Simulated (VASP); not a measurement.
# Pt (P1) in VASP: single point with PBEsol

Aim: the single point of Pt with PBEsol.

Everything below comes from runs of VASP 6.6.1. Logs are shortened: lines on timing, memory, paths and dates and some standing lists are left out, and cuts for length are marked.

## 1. The cell of the first run

The typed cell holds 4 atoms: a = 4.513 Å, b = 4.492 Å, c = 4.410 Å, α = 62.10°, β = 57.94°, γ = 59.37°.

## 2. Single point, PBEsol (atoms moved at random and the cell strained at random)

File INCAR:

```
  PREC = Accurate
  ENCUT = 520
  EDIFF = 1E-6
  ISMEAR = 0
  SIGMA = 0.15
  LREAL = False
  LASPH = True
  NELM = 80
  ALGO = Fast
  ISIF = 2
  LWAVE = False
  LCHARG = False
  GGA = PS
  NBANDS = 28
```

File KPOINTS:

```
Automatic mesh
0
Gamma
  10 10 10
```

File POSCAR:

```
Pt
1.0
    0.0426557984     -3.1722059931      3.2092794852
    3.0897173898     -3.2597965734     -0.0449347819
    3.0127810330     -0.0320015749      3.2199337087
Pt
4
Direct
    0.0763529440     -0.0340735155     -0.0276741642
    0.4494070827      0.2116322983      0.1904164615
    0.4438986332      0.4681291468      0.5083614091
    0.5303413401      0.8543120704      0.8288962936
```

Potentials or basis: VASP PAW PBE potentials, release 64 (Pt).

On the command line:

```
$ cat potpaw_PBE.64/Pt/POTCAR > POTCAR
$ mpirun -np 1 vasp_std > vasp.out
```

OUTCAR:

```text
PREC = Accurate
   ENCUT = 520
   EDIFF = 1E-6
   ISMEAR = 0
   LREAL = False
   LASPH = True
   NELM = 80
   ISIF = 2
   GGA = PS

 ion  position               nearest neighbor table
   1  0.076  0.966  0.972-   4 1.65   2 2.25   3 2.81   2 2.85   2 2.85   3 2.96   3 2.97   2 3.10
                             4 3.15   3 3.18   4 3.19   4 3.42
   2  0.449  0.212  0.190-   3 2.18   1 2.25   4 2.54   4 2.63   4 2.68   3 2.68   1 2.85   1 2.85
                             3 2.96   1 3.10
   3  0.444  0.468  0.508-   2 2.18   4 2.37   4 2.59   2 2.68   1 2.81   4 2.95   1 2.96   2 2.96
                             1 2.97   1 3.18   4 3.29
   4  0.530  0.854  0.829-   1 1.65   3 2.37   2 2.54   3 2.59   2 2.63   2 2.68   3 2.95   1 3.15
                             1 3.19   3 3.29   1 3.42

 -----------------------------------------------------------------------------
|                                                                             |
|           W    W    AA    RRRRR   N    N  II  N    N   GGGG   !!!           |
|           W    W   A  A   R    R  NN   N  II  NN   N  G    G  !!!           |
|           W    W  A    A  R    R  N N  N  II  N N  N  G       !!!           |
|           W WW W  AAAAAA  RRRRR   N  N N  II  N  N N  G  GGG   !            |
|           WW  WW  A    A  R   R   N   NN  II  N   NN  G    G                |
|           W    W  A    A  R    R  N    N  II  N    N   GGGG   !!!           |
|                                                                             |
|     The distance between some ions is very small. Please check the          |
|     nearest-neighbor list in the OUTCAR file.                               |
|     I HOPE YOU KNOW WHAT YOU ARE DOING!                                     |
|                                                                             |
 -----------------------------------------------------------------------------

  LATTYP: Found a triclinic cell.
 ALAT       =     4.4097445212
 B/A-ratio  =     1.4682205162
 C/A-ratio  =     0.9801797081
 COS(alpha) =     0.0050641695
 COS(beta)  =     0.4659996651
 COS(gamma) =     0.7264691352

  Lattice vectors:

 A1 = (  -3.0127810330,   0.0320015749,  -3.2199337087)
 A2 = (   0.0342805584,  -0.0555890054,  -6.4741479758)
 A3 = (  -2.9701252346,  -3.1402044182,  -0.0106542235)

Analysis of symmetry for initial positions (statically):
=====================================================================
 Subroutine PRICEL returns:
 Original cell was already a primitive cell.

 Routine SETGRP: Setting up the symmetry group for a
 triclinic supercell.

 Subroutine GETGRP returns: Found  1 space group operations
 (whereof  1 operations were pure point group operations)
 out of a pool of  2 trial point group operations.
[... 126 lines left out ...]
   ISYM   =      2    0-nonsym 1-usesym 2-fastsym
   POTIM  = 0.5000    time-step for ionic-motion
   TEBEG  =    0.0;   TEEND  =   0.0 temperature during run
   PSTRESS=    0.0 pullay stress
   NELECT =      40.0000    total number of electrons
   NUPDOWN=      -1.0000    fix difference up-down
   EMIN   =  10.00;   EMAX   =-10.00  energy-range for DOS
   EFERMI =   0.00;   METHOD = LEGACY
   ISMEAR =     0;   SIGMA  =   0.15  broadening in eV -4-tet -1-fermi 0-gaus
   EFERMI_NEDOS =   21; number of points for ismear=-14 and -15
   IALGO  =     68    algorithm
   IMIX   =      4    mixing-type and parameters
     AMIX     =   0.40;   BMIX     =  1.00
     AMIX_MAG =   1.60;   BMIX_MAG =  1.00
  volume/ion in A,a.u.               =      15.69       105.85
  Fermi-wavevector in a.u.,A,eV,Ry     =   1.408992  2.662608 27.011069  1.985258
  Thomas-Fermi vector in A             =   2.531093
   LORBIT       =      0    0 simple, 1 ext, 2 COOP (PROOUT), +10 PAW based schemes
   GGA     = PS    functional components
   LHFCALC =     F    Hartree Fock is set to
   AEXX    =    0.0000 exact exchange contribution
   IVDW    =     0    specifies the selected vdW correction
   LEPSILON=     F    determine dielectric tensor
   LRPA    =     F    only Hartree local field effects (RPA)
 non-spin polarized calculation
 RMM-DIIS sequential band-by-band and
 Gauss-broadening in eV      SIGMA  =   0.15
  energy-cutoff  :      520.00
  volume of cell :       62.74
 maximum number of plane-waves:      1707
 NGX is ok and might be reduce to    36

 number of electron      40.0000000 magnetization

 Free energy of the ion-electron system (eV)
  ---------------------------------------------------
  ext. energy  EPLUGINS =         0.00000000
  ---------------------------------------------------
  free energy    TOTEN  =        -7.76922256 eV

  energy without entropy =       -7.70272283  energy(sigma->0) =       -7.73597269

 E-fermi :  11.2543     XC(G=0): -13.0317

 val. band max:       11.2540767892   @ k =  -0.2000   0.4000   0.2000
 cond. band min:      11.2543962480   @ k =   0.4000  -0.1000   0.3000
 fundamental gap:      0.0003194588
 Fermi energy:        11.2542721348

 k-point     1 :       0.0000    0.0000    0.0000
  band No.  band energies     occupation
      1      -0.2539      2.00000
      2      -0.0439      2.00000
      3       0.3510      2.00000
      4       0.8998      2.00000
      5       4.0218      2.00000
      6       4.0496      2.00000
[... 733 lines left out ...]
     27      20.0999      0.00000
     28      20.9933      0.00000

 [... further k-points ...]

------------------------ aborting loop because EDIFF is reached ----------------------------------------

  FORCE on cell =-STRESS in cart. coord.  units (eV):
  Direction    XX          YY          ZZ          XY          YZ          ZX
  --------------------------------------------------------------------------------------
  -------------------------------------------------------------------------------------
  Total       42.7083733     53.1831452     49.1283740     18.2335805    -32.9084882    -18.4001490
  in kB     1090.5972834   1358.0801415   1254.5378573    465.6111149   -840.3482753   -469.8645936
  external PRESSURE =    1234.4050940 kB  Pullay stress =       0.0000000 kB

 VOLUME and BASIS-vectors are now :
 -----------------------------------------------------------------------------
  energy-cutoff  :      520.00
  volume of cell :       62.74
      direct lattice vectors                 reciprocal lattice vectors
     0.042655798 -3.172205993  3.209279485    -0.167316096 -0.160722391  0.154954553
     3.089717390 -3.259796573 -0.044934782     0.161161126 -0.151915607 -0.152302739
     3.012781033 -0.032001575  3.219933709     0.169011509  0.158070577  0.153998152

 POSITION                                       TOTAL-FORCE (eV/Angst)
 -----------------------------------------------------------------------------------
      5.91710     -3.42205      3.33246        20.791612     32.531261    -28.828579
      1.24674     -2.12158      2.04589        -4.528517      5.451713     -6.218641
      2.99690     -2.95041      3.04045         9.756715     -7.085636      2.932672
      5.15949     -4.49376      4.33262       -26.019809    -30.897338     32.114549
 -----------------------------------------------------------------------------------
    total drift:                               -0.000305     -0.000531      0.000210

  FREE ENERGIE OF THE ION-ELECTRON SYSTEM (eV)
  ---------------------------------------------------
  free  energy   TOTEN  =        -7.7692225604 eV

  energy  without entropy=       -7.7027228263  energy(sigma->0) =       -7.73597269
```

OSZICAR:

```text
N       E                     dE             d eps       ncg     rms          rms(c)
DAV:   1     0.272546070441E+03    0.27255E+03   -0.20773E+04 28224   0.137E+03
DAV:   2    -0.971934554706E+00   -0.27352E+03   -0.26205E+03 30940   0.317E+02
DAV:   3    -0.970574614486E+01   -0.87338E+01   -0.86303E+01 31684   0.557E+01
DAV:   4    -0.979184958566E+01   -0.86103E-01   -0.86068E-01 30896   0.575E+00
DAV:   5    -0.979315898288E+01   -0.13094E-02   -0.13094E-02 31148   0.753E-01    0.486E+01
RMM:   6    -0.841271959580E+01    0.13804E+01   -0.20773E+00 28225   0.807E+00    0.357E+01
RMM:   7    -0.892545619184E+01   -0.51274E+00   -0.32169E+00 28562   0.955E+00    0.145E+01
RMM:   8    -0.779639271291E+01    0.11291E+01   -0.12172E+00 28243   0.606E+00    0.154E+00
RMM:   9    -0.777681644243E+01    0.19576E-01   -0.14762E-01 29341   0.197E+00    0.125E+00
RMM:  10    -0.777052240842E+01    0.62940E-02   -0.20579E-02 29986   0.827E-01    0.856E-01
RMM:  11    -0.776931443179E+01    0.12080E-02   -0.32357E-03 30680   0.335E-01    0.270E-01
RMM:  12    -0.776925648602E+01    0.57946E-04   -0.96794E-04 30841   0.178E-01    0.124E-01
RMM:  13    -0.776922506896E+01    0.31417E-04   -0.21401E-04 30753   0.846E-02    0.415E-02
RMM:  14    -0.776922273569E+01    0.23333E-05   -0.38714E-05 31274   0.352E-02    0.126E-02
RMM:  15    -0.776922256035E+01    0.17534E-06   -0.99517E-06 29852   0.167E-02
   1 F= -.77692226E+01 E0= -.77359727E+01  d E =-.664997E-01
```

It took 29 min on 1 thread of Intel Xeon 8259CL, shared host; peak memory 0.71 GiB.

Results:

```
Free energy            : -7.7692 eV
Pressure               : 123.4 GPa
Largest force          : 51.604 eV/Å
Band gap on the k mesh : zero (bands 20 and 21 overlap by 0.52 eV)
```

Forces on the atoms (eV/Å):
```
Pt   20.792  32.531 -28.829
Pt   -4.529   5.452  -6.219
Pt    9.757  -7.086   2.933
Pt  -26.020 -30.897  32.115
```

Caveat: the cell differs from its parent crystal (atoms moved at random and the cell strained at random); atoms lie so close that the PAW spheres overlap strongly, which falsifies energies and pressures; the stress differs along the axes, from 109 to 136 GPa; the PAW data sets were made with another functional, which shifts forces and pressure a little; spin-orbit coupling is left out, which moves the levels of the heavy elements.
